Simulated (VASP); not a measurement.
# CdSe (P6_3mc) in VASP: relaxation of cell and atoms with r2SCAN

Aim: the relaxation of cell and atoms of CdSe with r2SCAN.

All numbers are computed with VASP 6.6.1; they aren't measurements. Logs are shortened: lines on timing, memory, paths and dates and some standing lists are left out, and cuts for length are marked.

### Step 1. The cell of the first run

Symmetry: P6_3mc, No. 186, hexagonal system. The conventional cell has a = 4.300 Å, b = 4.300 Å, c = 7.011 Å, α = 90.00°, β = 90.00°, γ = 120.00°. Cd (site symmetry 3m) has 4 Se at 2.63 to 2.64 Å within 3.5 Å. Within 3.5 Å of Se (site symmetry 3m) lie 4 Cd at 2.63 to 2.64 Å.

### Step 2. Relaxation of cell and atoms, r2SCAN

The input, POSCAR:

```
CdSe
1.0
    4.3000000000      0.0000000000      0.0000000000
   -2.1500000000      3.7239092363      0.0000000000
    0.0000000000      0.0000000000      7.0110000000
Cd Se
2 2
Direct
    0.3333333333      0.6666666667      0.0000000000
    0.6666666667      0.3333333333      0.5000000000
    0.3333333333      0.6666666667      0.3760000000
    0.6666666667      0.3333333333      0.8760000000
```

The input, INCAR.step1:

```
ALGO = Normal ; EDIFF = 1E-4
ENCUT = 600 ; GGA = PE
ISMEAR = 0 ; LASPH = True
LCHARG = False ; LREAL = False
LWAVE = True ; NELM = 100
PREC = Accurate ; SIGMA = 0.02
```

The input, INCAR.step2:

```
ALGO = Normal ; EDIFF = 1E-6
EDIFFG = -0.002 ; ENCUT = 600
IBRION = 2 ; ISIF = 3
ISMEAR = 0 ; ISTART = 1
LASPH = True ; LCHARG = False
LMIXTAU = True ; LREAL = False
LWAVE = False ; METAGGA = R2SCAN
NELM = 100 ; NSW = 100
PREC = Accurate ; SIGMA = 0.02
```

The input, KPOINTS:

```
k-points
0
Gamma
  9 9 4
```

Potentials or basis: VASP PAW PBE potentials, release 64 (Cd, Se).

Launch:

```
$ cat potpaw_PBE.64/Cd/POTCAR potpaw_PBE.64/Se/POTCAR > POTCAR
$ cp INCAR.step1 INCAR
$ mpirun -np 1 vasp_std > vasp.out
$ cp INCAR.step2 INCAR
$ mpirun -np 1 vasp_std > vasp.out
```

OUTCAR:

```text
EDIFF = 1E-6
   EDIFFG = -0.002
   ENCUT = 600
   IBRION = 2
   ISIF = 3
   ISMEAR = 0
   ISTART = 1
   LASPH = True
   LREAL = False
   METAGGA = R2SCAN
   NELM = 100
   NSW = 100
   PREC = Accurate

 ion  position               nearest neighbor table
   1  0.333  0.667  0.000-   4 2.63   4 2.63   4 2.63   3 2.64
   2  0.667  0.333  0.500-   3 2.63   3 2.63   3 2.63   4 2.64
   3  0.333  0.667  0.376-   2 2.63   2 2.63   2 2.63   1 2.64
   4  0.667  0.333  0.876-   1 2.63   1 2.63   1 2.63   2 2.64

  LATTYP: Found a hexagonal cell.
 ALAT       =     4.3000000000
 C/A-ratio  =     1.6304651163

  Lattice vectors:

 A1 = (   4.3000000000,   0.0000000000,   0.0000000000)
 A2 = (  -2.1500000000,   3.7239092363,   0.0000000000)
 A3 = (   0.0000000000,   0.0000000000,   7.0110000000)

Analysis of symmetry for initial positions (statically):
=====================================================================
 Subroutine PRICEL returns:
 Original cell was already a primitive cell.

 Routine SETGRP: Setting up the symmetry group for a
 hexagonal supercell.

 Subroutine GETGRP returns: Found 12 space group operations
 (whereof  6 operations were pure point group operations)
 out of a pool of 24 trial point group operations.

The static configuration has the point symmetry C_3v.
 The point group associated with its full space group is C_6v.

Analysis of symmetry for dynamics (positions and initial velocities):
=====================================================================
 Subroutine PRICEL returns:
 Original cell was already a primitive cell.

 Routine SETGRP: Setting up the symmetry group for a
 hexagonal supercell.

 Subroutine GETGRP returns: Found 12 space group operations
 (whereof  6 operations were pure point group operations)
 out of a pool of 24 trial point group operations.

The dynamic configuration has the point symmetry C_3v.
 The point group associated with its full space group is C_6v.

 Subroutine INISYM returns: Found 12 space group operations
 (whereof  6 operations are pure point group operations),
 and found     1 'primitive' translations

----------------------------------------------------------------------------------------

                                     Primitive cell

  volume of cell :     112.2658

  direct lattice vectors                    reciprocal lattice vectors
     4.300000000  0.000000000  0.000000000     0.232558140  0.134267504  0.000000000
    -2.150000000  3.723909236  0.000000000     0.000000000  0.268535009  0.000000000
     0.000000000  0.000000000  7.011000000     0.000000000  0.000000000  0.142633005

  length of vectors
     4.300000000  4.300000000  7.011000000     0.268535009  0.268535009  0.142633005

  position of ions in fractional coordinates (direct lattice)
     0.333333333  0.666666667  0.000000000
     0.666666667  0.333333333  0.500000000
     0.333333333  0.666666667  0.376000000
     0.666666667  0.333333333  0.876000000

  ion indices of the primitive-cell ions
   primitive index   ion index
                 1           1
                 2           2
                 3           3
                 4           4

----------------------------------------------------------------------------------------

 KPOINTS: k-points

Automatic generation of k-mesh.
 Grid dimensions read from file:
 generate k-points for:    9    9    4

 Generating k-lattice:

  Cartesian coordinates                     Fractional coordinates (reciprocal lattice)
     0.025839793  0.014918612  0.000000000     0.111111111 -0.000000000  0.000000000
     0.000000000  0.029837223  0.000000000     0.000000000  0.111111111  0.000000000
     0.000000000  0.000000000  0.035658251     0.000000000  0.000000000  0.250000000

  Length of vectors
     0.029837223  0.029837223  0.035658251

  Shift w.r.t. Gamma in fractional coordinates (k-lattice)
     0.000000000  0.000000000  0.000000000

 Subroutine IBZKPT returns following result:
 ===========================================

 Found     36 irreducible k-points:

 Following reciprocal coordinates:
            Coordinates               Weight
  0.000000  0.000000  0.000000      1.000000
  0.111111 -0.000000  0.000000      6.000000
  0.222222 -0.000000  0.000000      6.000000
  0.333333 -0.000000  0.000000      6.000000
  0.444444 -0.000000  0.000000      6.000000
  0.111111  0.111111  0.000000      6.000000
[... 16 lines left out ...]
  0.333333  0.222222  0.250000     24.000000
  0.333333  0.333333  0.250000      4.000000
 [... further k-points ...]
   k-points           NKPTS =     36   k-points in BZ     NKDIM =     36   number of bands    NBANDS=     22
   number of dos      NEDOS =    301   number of ions     NIONS =      4
   total plane-waves  NPLWV =  72576
   dimension x,y,z NGX =    36 NGY =   36 NGZ =   56
   dimension x,y,z NGXF=    72 NGYF=   72 NGZF=  112
   ions per type =               2   2
   NGX,Y,Z   is equivalent  to a cutoff of  13.92, 13.92, 13.28 a.u.
   NGXF,Y,Z  is equivalent  to a cutoff of  27.84, 27.84, 26.56 a.u.
 SYSTEM =  unknown system
   PREC   = accura    normal or accurate (medium, high low for compatibility)
   ISTART =      1    job   : 0-new  1-cont  2-samecut
   ICHARG =      0    charge: 1-file 2-atom 10-const
   ISPIN  =      1    spin polarized calculation?
   LNONCOLLINEAR =      F non collinear calculations
   LSORBIT =      F    spin-orbit coupling
   LASPH  =      T    aspherical Exc in radial PAW
   ENCUT  =  600.0 eV  44.10 Ry    6.64 a.u.   8.59  8.59 14.00*2*pi/ulx,y,z
   NELM   =    100;   NELMIN=  2; NELMDL=  0     # of ELM steps
   EDIFF  = 0.1E-05   stopping-criterion for ELM
   LREAL  =      F    real-space projection
   EDIFFG = -.2E-02   stopping-criterion for IOM
   NSW    =    100    number of steps for IOM
   IBRION =      2    ionic relax: 0-MD 1-quasi-New 2-CG
   NFREE  =      1    steps in history (QN), initial steepest desc. (CG)
   ISIF   =      3    stress and relaxation
   ISYM   =      2    0-nonsym 1-usesym 2-fastsym
   POTIM  = 0.5000    time-step for ionic-motion
   TEBEG  =    0.0;   TEEND  =   0.0 temperature during run
   PSTRESS=    0.0 pullay stress
   NELECT =      36.0000    total number of electrons
   NUPDOWN=      -1.0000    fix difference up-down
   EMIN   =  10.00;   EMAX   =-10.00  energy-range for DOS
   EFERMI =   0.00;   METHOD = LEGACY
   ISMEAR =     0;   SIGMA  =   0.02  broadening in eV -4-tet -1-fermi 0-gaus
   EFERMI_NEDOS =   21; number of points for ismear=-14 and -15
   IALGO  =     38    algorithm
   IMIX   =      4    mixing-type and parameters
     AMIX     =   0.40;   BMIX     =  1.00
     AMIX_MAG =   1.60;   BMIX_MAG =  1.00
  volume/ion in A,a.u.               =      28.07       189.40
  Fermi-wavevector in a.u.,A,eV,Ry     =   1.120538  2.117509 17.083541  1.255605
  Thomas-Fermi vector in A             =   2.257185
   LORBIT       =      0    0 simple, 1 ext, 2 COOP (PROOUT), +10 PAW based schemes
   METAGGA = R2SCAN    functional components
   LHFCALC =     F    Hartree Fock is set to
   AEXX    =    0.0000 exact exchange contribution
   IVDW    =     0    specifies the selected vdW correction
   LEPSILON=     F    determine dielectric tensor
   LRPA    =     F    only Hartree local field effects (RPA)
 conjugate gradient relaxation of ions
 non-spin polarized calculation
 Gauss-broadening in eV      SIGMA  =   0.02
  energy-cutoff  :      600.00
  volume of cell :      112.27
 maximum number of plane-waves:      3791
 NGX is ok and might be reduce to    36

--------------------------------------- Ionic step        1  -------------------------------------------

 number of electron      35.9999992 magnetization

 Free energy of the ion-electron system (eV)
  ---------------------------------------------------
  ext. energy  EPLUGINS =         0.00000000
  ---------------------------------------------------
  free energy    TOTEN  =       -71.81349466 eV

  energy without entropy =      -71.81349466  energy(sigma->0) =      -71.81349466

------------------------ aborting loop because EDIFF is reached ----------------------------------------

  FORCE on cell =-STRESS in cart. coord.  units (eV):
  Direction    XX          YY          ZZ          XY          YZ          ZX
  --------------------------------------------------------------------------------------
  -------------------------------------------------------------------------------------
  Total        1.2326236      1.2326236      1.2412766      0.0000000      0.0000000      0.0000000
  in kB       17.5911230     17.5911230     17.7146122      0.0000000      0.0000000      0.0000000
  external PRESSURE =      17.6322861 kB  Pullay stress =       0.0000000 kB

 VOLUME and BASIS-vectors are now :
 -----------------------------------------------------------------------------
  energy-cutoff  :      600.00
  volume of cell :      112.27
      direct lattice vectors                 reciprocal lattice vectors
     4.300000000  0.000000000  0.000000000     0.232558140  0.134267504  0.000000000
    -2.150000000  3.723909236  0.000000000     0.000000000  0.268535009  0.000000000
     0.000000000  0.000000000  7.011000000     0.000000000  0.000000000  0.142633005
[... 153 lines left out ...]
 POSITION                                       TOTAL-FORCE (eV/Angst)
 -----------------------------------------------------------------------------------
     -0.00000      2.50886      0.00019         0.000000      0.000000      0.000857
      2.17273      1.25443      3.54332         0.000000     -0.000000      0.000857
     -0.00000      2.50886      2.66424        -0.000000      0.000000     -0.000857
      2.17273      1.25443      6.20736        -0.000000     -0.000000     -0.000857
 -----------------------------------------------------------------------------------
    total drift:                               -0.000000      0.000000      0.000464

  FREE ENERGIE OF THE ION-ELECTRON SYSTEM (eV)
  ---------------------------------------------------
  free  energy   TOTEN  =       -71.8328377091 eV

  energy  without entropy=      -71.8328377091  energy(sigma->0) =      -71.83283771

--------------------------------------- Ionic step        6  -------------------------------------------

 number of electron      35.9999999 magnetization

 Free energy of the ion-electron system (eV)
  ---------------------------------------------------
  ext. energy  EPLUGINS =         0.00000000
  ---------------------------------------------------
  free energy    TOTEN  =       -71.83283865 eV

  energy without entropy =      -71.83283865  energy(sigma->0) =      -71.83283865

 E-fermi :   0.5155     XC(G=0):  -9.2792

 val. band max:        0.4138125601   @ k =   0.0000   0.0000   0.0000
 cond. band min:       1.4992077689   @ k =   0.0000   0.0000   0.0000
 fundamental gap:      1.0853952088
 Fermi energy:         0.5155101554

 k-point     1 :       0.0000    0.0000    0.0000
  band No.  band energies     occupation
      1     -12.4435      2.00000
      2     -12.0846      2.00000
      3      -7.6507      2.00000
      4      -7.6451      2.00000
      5      -7.6451      2.00000
      6      -7.5773      2.00000
[... 14 lines left out ...]
     21       6.7915      0.00000
     22       6.7915      0.00000
[... 552 lines left out ...]
  band No.  band energies     occupation
      1     -12.0030      2.00000
      2     -12.0030      2.00000
      3      -7.5556      2.00000
      4      -7.4841      2.00000
      5      -7.4841      2.00000
      6      -7.4337      2.00000
[... 14 lines left out ...]
     21       5.4436      0.00000
     22       7.2921      0.00000

 [... further k-points ...]

------------------------ aborting loop because EDIFF is reached ----------------------------------------

  FORCE on cell =-STRESS in cart. coord.  units (eV):
  Direction    XX          YY          ZZ          XY          YZ          ZX
  --------------------------------------------------------------------------------------
  -------------------------------------------------------------------------------------
  Total        0.0062881      0.0062881      0.0069592      0.0000000      0.0000000      0.0000000
  in kB        0.0869250      0.0869250      0.0962015      0.0000000      0.0000000      0.0000000
  external PRESSURE =       0.0900172 kB  Pullay stress =       0.0000000 kB

 VOLUME and BASIS-vectors are now :
 -----------------------------------------------------------------------------
  energy-cutoff  :      600.00
  volume of cell :      115.90
      direct lattice vectors                 reciprocal lattice vectors
     4.345713102  0.000000000  0.000000000     0.230111831  0.132855128 -0.000000000
    -2.172856551  3.763497944  0.000000000     0.000000000  0.265710255  0.000000000
     0.000000000  0.000000000  7.086521123     0.000000000 -0.000000000  0.141112964

 POSITION                                       TOTAL-FORCE (eV/Angst)
 -----------------------------------------------------------------------------------
     -0.00000      2.50900      0.00019         0.000000     -0.000000      0.000759
      2.17286      1.25450      3.54345         0.000000      0.000000      0.000759
     -0.00000      2.50900      2.66434        -0.000000      0.000000     -0.000759
      2.17286      1.25450      6.20760        -0.000000      0.000000     -0.000759
 -----------------------------------------------------------------------------------
    total drift:                               -0.000000      0.000000      0.000388

  FREE ENERGIE OF THE ION-ELECTRON SYSTEM (eV)
  ---------------------------------------------------
  free  energy   TOTEN  =       -71.8328386486 eV

  energy  without entropy=      -71.8328386486  energy(sigma->0) =      -71.83283865

 reached required accuracy - stopping structural energy minimisation
```

It took 21 min on 1 thread of AMD EPYC 7R13 (Zen 3), shared host; peak memory 0.33 GiB.

Results:

| Property | Result |
| --- | --- |
| Free energy | -71.8328 eV |
| Relaxed volume | 28.98 Å³/atom |
| Relaxed cell | a = 4.346 Å, b = 4.346 Å, c = 7.087 Å, α = 90.00°, β = 90.00°, γ = 120.00° |
| Space group after relaxing (to 0.1 Å) | P6_3mc (No. 186) |
| Energy gained by relaxing | 4.8 meV/atom |
| Ionic steps | 6 |
| Pressure after relaxing | 0.0 GPa |
| Band gap on the k mesh | 1.09 eV |

Step by step:
```tsv
step	energy change (eV)	largest force (eV/Å)	pressure (GPa)	volume (Å³)
1	0.0000	0.0050	1.76	112.27
2	-0.0164	0.0009	-0.63	117.36
3	-0.0193	0.0004	0.01	115.89
4	-0.0193	0.0003	-0.03	115.96
5	-0.0193	0.0009	0.01	115.88
6	-0.0193	0.0008	0.01	115.90
```

Final structure:
```yaml
crystal:
  lattice:
    - [4.34571, 0.00000, 0.00000]
    - [-2.17286, 3.76350, 0.00000]
    - [0.00000, 0.00000, 7.08652]
  atoms:
    - { symbol: Cd, position: [0.33333, 0.66667, 0.00003] }
    - { symbol: Cd, position: [0.66667, 0.33333, 0.50003] }
    - { symbol: Se, position: [0.33333, 0.66667, 0.37597] }
    - { symbol: Se, position: [0.66667, 0.33333, 0.87597] }
```

Caveat: the PAW data sets were made with another functional, which shifts forces and pressure a little.
